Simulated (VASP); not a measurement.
Tb3YPb:

```
Tb Y Pb
1.0
     5.36015    0.00000    0.00000
    -2.68007    4.64202    0.00000
     0.00000    0.00000    5.98257
Tb Y Pb
3 1 1
Direct
  0.50000 0.00000 0.00000
  0.00000 0.50000 0.00000
  0.50000 0.50000 0.00000
  0.00000 0.00000 0.00000
  0.00000 0.00000 0.50000
```

The cell was generated, and may not be a known phase.

- Program: VASP 6.6.1
- Task: relaxation of cell and atoms
- Functional: PBE
- Potentials or basis: VASP PAW PBE potentials, release 64 (Tb_3, Y_sv, Pb_d), 4f in core
- Cutoff: 500 eV
- k mesh: 4 × 4 × 3
- Occupations: gaussian, width 0.2 eV
- Spin: no spin polarisation

At the start: pressure 20.4 GPa; volume 29.77 Å³/atom.

**Question.** Where does the relaxation end?

**Answer.** Over 4 steps the energy falls by 1127.5 meV/atom and the volume is 45.45 Å³/atom (+52.7 %); space group P6/mmm (No. 191, to 0.1 Å) before and after.

The path:
```csv
step,energy change (eV),largest force (eV/Å),pressure (GPa),volume (Å³)
1,0.0000,0.0000,20.37,148.86
2,-5.5660,0.0000,-1.03,240.10
3,-5.6222,0.0000,0.43,221.30
4,-5.6375,0.0000,-0.10,227.27
```

Final structure:
```cif
data_structure
_symmetry_space_group_name_H-M 'P 1'
_symmetry_Int_Tables_number 1
_cell_length_a 6.7006
_cell_length_b 6.7006
_cell_length_c 5.8450
_cell_angle_alpha 90.000
_cell_angle_beta 90.000
_cell_angle_gamma 120.000
_cell_volume 227.27
loop_
_atom_site_label
_atom_site_type_symbol
_atom_site_fract_x
_atom_site_fract_y
_atom_site_fract_z
_atom_site_occupancy
Tb1 Tb 0.50000 0.00000 0.00000 1
Tb2 Tb 0.00000 0.50000 0.00000 1
Tb3 Tb 0.50000 0.50000 0.00000 1
Y1 Y 0.00000 0.00000 0.00000 1
Pb1 Pb 0.00000 0.00000 0.50000 1
```

Caveat: the volume moved by over 15 % at a fixed basis, so the end points are rough.

Timing: the PBE cell relaxation behind this (5 atoms in its input) needed 4.1 min of wall time on one MPI rank of Intel Xeon 6975P-C (Granite Rapids). The command was `mpirun -np 1 vasp_std > vasp.out`. The host was shared with other jobs, which can slow a run.
